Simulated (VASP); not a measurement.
Runs of VASP 6.6.1 on CsI. The structure is that of space group Fm-3m (No. 225), or close to it. The cells are those of the table. 

| cell | smearing | gap on the mesh (eV) | pressure (GPa) |
| --- | --- | --- | --- |
| a = 4.335 Å, angles 60.0°, 2 atoms | gaussian 0.01 eV | 1.17 | 41.5 |
| a = 4.750 Å, angles 60.0°, 2 atoms | gaussian 0.01 eV | 3.34 | (b) |
| a = 5.554 Å, angles 60.0°, 2 atoms | gaussian 0.01 eV | 3.86 | 0.0 |
| a = 5.046 Å, angles 60.0°, 2 atoms | gaussian 0.01 eV | 4.01 | 5.1 |
| a = 5.266 Å, angles 60.0°, 2 atoms | gaussian 0.01 eV | 4.21 | 2.0 |
| a = 4.440 Å, angles 60.0°, 2 atoms | gaussian 0.01 eV | 1.86 | 31.4 |
| a = 5.554 Å, angles 60.0°, 2 atoms | gaussian 0.02 eV | 3.86 | 0.0 |
| a = 4.582 Å, angles 60.0°, 2 atoms | gaussian 0.01 eV | (a) | 21.2 |

Alike in all rows: task single point; level PBE; potentials or basis VASP PAW PBE potentials, release 64 (Cs_sv, I); no spin polarisation; k mesh 6 × 6 × 6; cutoff (eV) 500.

Problem. Fill in the values left out.

Solution. (a) 2.63; (b) 13.1.

Caveats: spin-orbit coupling is left out, which moves the levels of the heavy elements.

A k mesh can miss the band edges, and the runs leave out spin-orbit coupling on Cs, I.

Timing: 8 timed runs behind this (PBE single point; inputs of 2 atoms) took 17 to 62 s of wall time each (median 41 s), on one MPI rank of Intel Xeon 8259CL. Launch command: `mpirun -np 1 vasp_std > vasp.out`. The hosts were shared with other jobs.
